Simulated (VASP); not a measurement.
# Mg (P-1) in VASP: single point with LDA

Aim: the single point of Mg with LDA.

Program: VASP 6.6.1. These are calculated values, not measurements. Logs are shortened: lines on timing, memory, paths and dates and some standing lists are left out, and cuts for length are marked.

### 1 The cell of the first run

The typed cell holds 2 atoms: a = 3.210 Å, b = 3.182 Å, c = 5.211 Å, α = 89.57°, β = 88.85°, γ = 119.13°.

### 2 Single point, LDA (equal xy, yz and zx shear strains of +2 %)

The input, INCAR:

```
  PREC = Accurate
  ENCUT = 520
  EDIFF = 1E-6
  ISMEAR = -1
  SIGMA = 0.05
  LREAL = F
  LASPH = T
  NELM = 80
  ALGO = Normal
  ISIF = 2
  LWAVE = F
  LCHARG = F
  GGA = CA
  NBANDS = 9
```

The input, KPOINTS:

```
Automatic mesh
0
Gamma
  12 12 7
```

The input, POSCAR:

```
Mg
1.0
    3.2092715325      0.0320927153      0.0320927153
   -1.5768426594      2.7632643171      0.0117467491
    0.0521033000      0.0521033000      5.2103300000
Mg
2
Direct
    0.3333333333      0.6666666667      0.2500000000
    0.6666666667      0.3333333333      0.7500000000
```

Potentials or basis: VASP PAW LDA potentials, release 64 (Mg).

The run is started by

```
$ cat potpaw_LDA.64/Mg/POTCAR > POTCAR
$ mpirun -np 1 vasp_std > vasp.out
```

OUTCAR:

```text
PREC = Accurate
   ENCUT = 520
   EDIFF = 1E-6
   ISMEAR = -1
   LREAL = F
   LASPH = T
   NELM = 80
   ISIF = 2
   GGA = CA

 ion  position               nearest neighbor table
   1  0.333  0.667  0.250-   2 3.16   2 3.17   2 3.18   2 3.20   2 3.23   2 3.25
   2  0.667  0.333  0.750-   1 3.16   1 3.17   1 3.18   1 3.20   1 3.23   1 3.25

  LATTYP: Found a triclinic cell.
 ALAT       =     3.2374012515
 B/A-ratio  =     0.9827452114
 C/A-ratio  =     1.6095783631
 COS(alpha) =     0.0074204947
 COS(beta)  =     0.0272158148
 COS(gamma) =     0.5000757388

  Lattice vectors:

 A1 = (   1.6324288731,   2.7953570324,   0.0438394644)
 A2 = (  -1.5768426594,   2.7632643171,   0.0117467491)
 A3 = (   0.0521033000,   0.0521033000,   5.2103300000)

Analysis of symmetry for initial positions (statically):
=====================================================================
 Subroutine PRICEL returns:
 Original cell was already a primitive cell.

 Routine SETGRP: Setting up the symmetry group for a
 triclinic supercell.

 Subroutine GETGRP returns: Found  2 space group operations
 (whereof  2 operations were pure point group operations)
 out of a pool of  2 trial point group operations.

The static configuration has the point symmetry S_2 .

Analysis of symmetry for dynamics (positions and initial velocities):
=====================================================================
 Subroutine PRICEL returns:
 Original cell was already a primitive cell.

 Routine SETGRP: Setting up the symmetry group for a
 triclinic supercell.

 Subroutine GETGRP returns: Found  2 space group operations
 (whereof  2 operations were pure point group operations)
 out of a pool of  2 trial point group operations.

The dynamic configuration has the point symmetry S_2 .

 Subroutine INISYM returns: Found  2 space group operations
 (whereof  2 operations are pure point group operations),
 and found     1 'primitive' translations

----------------------------------------------------------------------------------------

                                     Primitive cell

  volume of cell :      46.4600

  direct lattice vectors                    reciprocal lattice vectors
     3.209271532  0.032092715  0.032092715     0.309877359  0.176850622 -0.004867280
    -1.576842659  2.763264317  0.011746749    -0.003563096  0.359872708 -0.003563096
     0.052103300  0.052103300  5.210330000    -0.001900638 -0.001900638  0.191964436

  length of vectors
     3.209592444  3.181540577  5.210851007     0.356824622  0.359907984  0.191983253

  position of ions in fractional coordinates (direct lattice)
     0.333333333  0.666666667  0.250000000
     0.666666667  0.333333333  0.750000000

  ion indices of the primitive-cell ions
   primitive index   ion index
                 1           1
                 2           2

----------------------------------------------------------------------------------------

 KPOINTS: Automatic mesh

Automatic generation of k-mesh.
 Grid dimensions read from file:
 generate k-points for:   12   12    7

 Generating k-lattice:

  Cartesian coordinates                     Fractional coordinates (reciprocal lattice)
     0.025823113  0.014737552 -0.000405607     0.083333333 -0.000000000  0.000000000
    -0.000296925  0.029989392 -0.000296925     0.000000000  0.083333333 -0.000000000
    -0.000271520 -0.000271520  0.027423491     0.000000000 -0.000000000  0.142857143

  Length of vectors
     0.029735385  0.029992332  0.027426179

  Shift w.r.t. Gamma in fractional coordinates (k-lattice)
     0.000000000  0.000000000  0.000000000

 Subroutine IBZKPT returns following result:
 ===========================================

 Found    506 irreducible k-points:

 Following reciprocal coordinates:
            Coordinates               Weight
  0.000000  0.000000  0.000000      1.000000
  0.083333 -0.000000  0.000000      2.000000
  0.166667 -0.000000  0.000000      2.000000
  0.250000 -0.000000  0.000000      2.000000
  0.333333 -0.000000  0.000000      2.000000
  0.416667 -0.000000  0.000000      2.000000
[... 16 lines left out ...]
  0.250000  0.166667  0.000000      2.000000
  0.333333  0.166667  0.000000      2.000000
 [... further k-points ...]
   k-points           NKPTS =    506   k-points in BZ     NKDIM =    506   number of bands    NBANDS=      9
   number of dos      NEDOS =    301   number of ions     NIONS =      2
   total plane-waves  NPLWV =  23040
   dimension x,y,z NGX =    24 NGY =   24 NGZ =   40
   dimension x,y,z NGXF=    48 NGYF=   48 NGZF=   80
   ions per type =               2
   NGX,Y,Z   is equivalent  to a cutoff of  12.43, 12.54, 12.76 a.u.
   NGXF,Y,Z  is equivalent  to a cutoff of  24.86, 25.08, 25.52 a.u.
 SYSTEM =  unknown system
   PREC   = accura    normal or accurate (medium, high low for compatibility)
   ISTART =      0    job   : 0-new  1-cont  2-samecut
   ICHARG =      2    charge: 1-file 2-atom 10-const
   ISPIN  =      1    spin polarized calculation?
   LNONCOLLINEAR =      F non collinear calculations
   LSORBIT =      F    spin-orbit coupling
   LASPH  =      T    aspherical Exc in radial PAW
   ENCUT  =  520.0 eV  38.22 Ry    6.18 a.u.   5.97  5.92  9.69*2*pi/ulx,y,z
   NELM   =     80;   NELMIN=  2; NELMDL= -5     # of ELM steps
   EDIFF  = 0.1E-05   stopping-criterion for ELM
   LREAL  =      F    real-space projection
   EDIFFG = 0.1E-04   stopping-criterion for IOM
   NSW    =      0    number of steps for IOM
   IBRION =     -1    ionic relax: 0-MD 1-quasi-New 2-CG
   NFREE  =      0    steps in history (QN), initial steepest desc. (CG)
   ISIF   =      2    stress and relaxation
   ISYM   =      2    0-nonsym 1-usesym 2-fastsym
   POTIM  = 0.5000    time-step for ionic-motion
   TEBEG  =    0.0;   TEEND  =   0.0 temperature during run
   PSTRESS=    0.0 pullay stress
   NELECT =       4.0000    total number of electrons
   NUPDOWN=      -1.0000    fix difference up-down
   EMIN   =  10.00;   EMAX   =-10.00  energy-range for DOS
   EFERMI =   0.00;   METHOD = LEGACY
   ISMEAR =    -1;   SIGMA  =   0.05  broadening in eV -4-tet -1-fermi 0-gaus
   EFERMI_NEDOS =   21; number of points for ismear=-14 and -15
   IALGO  =     38    algorithm
   IMIX   =      4    mixing-type and parameters
     AMIX     =   0.40;   BMIX     =  1.00
     AMIX_MAG =   1.60;   BMIX_MAG =  1.00
  volume/ion in A,a.u.               =      23.23       156.76
  Fermi-wavevector in a.u.,A,eV,Ry     =   0.722884  1.366052  7.109870  0.522561
  Thomas-Fermi vector in A             =   1.812959
   LORBIT       =      0    0 simple, 1 ext, 2 COOP (PROOUT), +10 PAW based schemes
   GGA     = CA    functional components
   LHFCALC =     F    Hartree Fock is set to
   AEXX    =    0.0000 exact exchange contribution
   IVDW    =     0    specifies the selected vdW correction
   LEPSILON=     F    determine dielectric tensor
   LRPA    =     F    only Hartree local field effects (RPA)
 non-spin polarized calculation
  energy-cutoff  :      520.00
  volume of cell :       46.46
 maximum number of plane-waves:      1273
   NGX = 11   NGY = 11   NGZ = 19

 number of electron       4.0000000 magnetization

 Free energy of the ion-electron system (eV)
  ---------------------------------------------------
  ext. energy  EPLUGINS =         0.00000000
  ---------------------------------------------------
  free energy    TOTEN  =        -3.58795203 eV

  energy without entropy =       -3.58032374  energy(sigma->0) =       -3.58413788

 E-fermi :   2.3600     XC(G=0):  -8.6415

 val. band max:        2.3562816436   @ k =   0.3333   0.5000   0.0000
 cond. band min:       2.3697810851   @ k =  -0.4167  -0.3333   0.2857
 fundamental gap:      0.0134994415
 Fermi energy:         2.3599680694

 k-point     1 :       0.0000    0.0000    0.0000
  band No.  band energies     occupation
      1      -4.4600      2.00000
      2       0.7805      2.00000
      3       1.1332      2.00000
      4      13.0209      0.00000
      5      13.0566      0.00000
      6      13.4202      0.00000
      7      13.4512      0.00000
      8      14.1974      0.00000
      9      15.6812      0.00000

 k-point     2 :       0.0833   -0.0000    0.0000
  band No.  band energies     occupation
      1      -4.3269      2.00000
      2       0.8968      2.00000
      3       1.2685      2.00000
      4      10.7168      0.00000
      5      12.1771      0.00000
      6      12.9606      0.00000
      7      14.7685      0.00000
      8      14.8827      0.00000
      9      15.4017      0.00000

 k-point     3 :       0.1667   -0.0000    0.0000
  band No.  band energies     occupation
      1      -3.9286      2.00000
      2       1.2480      2.00000
      3       1.6681      2.00000
      4       8.2553      0.00000
      5      11.1741      0.00000
      6      11.7632      0.00000
      7      12.8571      0.00000
      8      13.9531      0.00000
      9      15.6092      0.00000

 k-point     4 :       0.2500   -0.0000    0.0000
  band No.  band energies     occupation
      1      -3.2684      2.00000
      2       1.8376      1.99994
      3       2.3085      1.47351
      4       5.9764      0.00000
      5      10.2325      0.00000
      6      10.4306      0.00000
      7      10.8005      0.00000
      8      12.3852      0.00000
      9      14.8560      0.00000
[... 205 lines left out ...]
 k-point    22 :       0.1667    0.1667    0.0000
  band No.  band energies     occupation
      1      -2.8744      2.00000
      2       2.1924      1.93224
      3       2.6806      0.00328
      4       6.2784      0.00000
      5       6.6886      0.00000
      6      10.8009      0.00000
      7      11.3110      0.00000
      8      11.8538      0.00000
      9      12.3722      0.00000

 k-point    23 :       0.2500    0.1667    0.0000
  band No.  band energies     occupation
      1      -1.9659      2.00000
      2       3.0010      0.00001
      3       3.3672      0.00000
      4       4.4569      0.00000
      5       6.0366      0.00000
      6       8.9094      0.00000
      7       9.8908      0.00000
      8      10.8197      0.00000
      9      11.6553      0.00000

 k-point    24 :       0.3333    0.1667    0.0000
  band No.  band energies     occupation
      1      -0.8096      2.00000
      2       2.2306      1.86005
      3       4.0869      0.00000
      4       4.6625      0.00000
      5       5.7615      0.00000
      6       7.1380      0.00000
      7       8.2625      0.00000
      8      10.4389      0.00000
      9      11.2968      0.00000

 [... further k-points ...]

------------------------ aborting loop because EDIFF is reached ----------------------------------------

  FORCE on cell =-STRESS in cart. coord.  units (eV):
  Direction    XX          YY          ZZ          XY          YZ          ZX
  --------------------------------------------------------------------------------------
  -------------------------------------------------------------------------------------
  Total       -0.7462698     -0.7442464     -0.9303812     -0.0452878     -0.0910823     -0.0972987
  in kB      -25.7351739    -25.6653956    -32.0842703     -1.5617550     -3.1409812     -3.3553519
  external PRESSURE =     -27.8282799 kB  Pullay stress =       0.0000000 kB

 VOLUME and BASIS-vectors are now :
 -----------------------------------------------------------------------------
  energy-cutoff  :      520.00
  volume of cell :       46.46
      direct lattice vectors                 reciprocal lattice vectors
     3.209271532  0.032092715  0.032092715     0.309877359  0.176850622 -0.004867280
    -1.576842659  2.763264317  0.011746749    -0.003563096  0.359872708 -0.003563096
     0.052103300  0.052103300  5.210330000    -0.001900638 -0.001900638  0.191964436

 POSITION                                       TOTAL-FORCE (eV/Angst)
 -----------------------------------------------------------------------------------
      0.03155      1.86590      1.32111        -0.008663      0.000488      0.002163
      1.65298      0.98156      3.93306         0.008663     -0.000488     -0.002163
 -----------------------------------------------------------------------------------
    total drift:                                0.000000     -0.000000     -0.000000

  FREE ENERGIE OF THE ION-ELECTRON SYSTEM (eV)
  ---------------------------------------------------
  free  energy   TOTEN  =        -3.5879520281 eV

  energy  without entropy=       -3.5803237415  energy(sigma->0) =       -3.58413788
```

Wall time 94 s (1 thread of Intel Xeon Platinum 8259CL at 2.50GHz (Skylake/Cascade Lake), shared host); peak memory 0.3 GiB.

Results:

| Quantity | Value |
| --- | --- |
| Free energy | -3.5880 eV |
| Pressure | -2.8 GPa |
| Largest force | 0.009 eV/Å |
| Band gap on the k mesh | zero (bands 2 and 3 overlap by 2.29 eV) |

Forces on the atoms (eV/Å):
```
Mg  -0.009  0.000  0.002
Mg   0.009  0.000 -0.002
```

Caveat: the cell differs from its parent crystal (equal xy, yz and zx shear strains of +2 %).
